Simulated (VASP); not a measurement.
A run of VASP 6.6.1:

INCAR

```
SYSTEM = CsCl
PREC     = Accurate       ! precision mode
ENCUT    = 500            ! plane-wave cutoff, eV
EDIFF    = 1E-6           ! SCF threshold, eV
ISMEAR   = 0              ! smearing method
SIGMA    = 0.1            ! smearing width, eV
LREAL    = .FALSE.        ! projectors in reciprocal space
LASPH    = .TRUE.         ! aspherical terms in the spheres
NELM     = 120            ! most SCF steps
ALGO     = Normal         ! electronic algorithm
ISIF     = 2              ! what is computed and relaxed
LWAVE    = .FALSE.        ! write WAVECAR
LCHARG   = .FALSE.        ! write CHGCAR
GGA      = PE             ! functional
IVDW     = 12             ! dispersion correction
NBANDS   = 15             ! bands
GGA_COMPAT= .FALSE.
```

KPOINTS

```
regular mesh
0
G
  4 4 4
  0 0 0
```

POSCAR

```
CsCl
1.0
    0.0000000000      3.5065508129      3.5065508129
    3.5065508129      0.0000000000      3.5065508129
    3.5065508129      3.5065508129      0.0000000000
Cs Cl
1 1
Direct
    0.0712951311      0.0712951311     -0.0712951311
    0.5000000000      0.5000000000      0.5000000000
```

Potentials or basis: VASP PAW PBE potentials, release 64 (Cs_sv, Cl).

The run is started by

```console
$ cat potpaw_PBE.64/Cs_sv/POTCAR potpaw_PBE.64/Cl/POTCAR > POTCAR
$ mpirun -np 1 vasp_std > vasp.out
```

Hardware: 1 thread of Intel(R) Xeon(R) 6975P-C (Granite Rapids), with other jobs on the host.

Estimate the wall time of this run.

Wall time 7.9 s on 1 thread of Intel(R) Xeon(R) 6975P-C (Granite Rapids) (shared host), peak memory 0.21 GiB. Counts: scf iterations 14, k points 13.
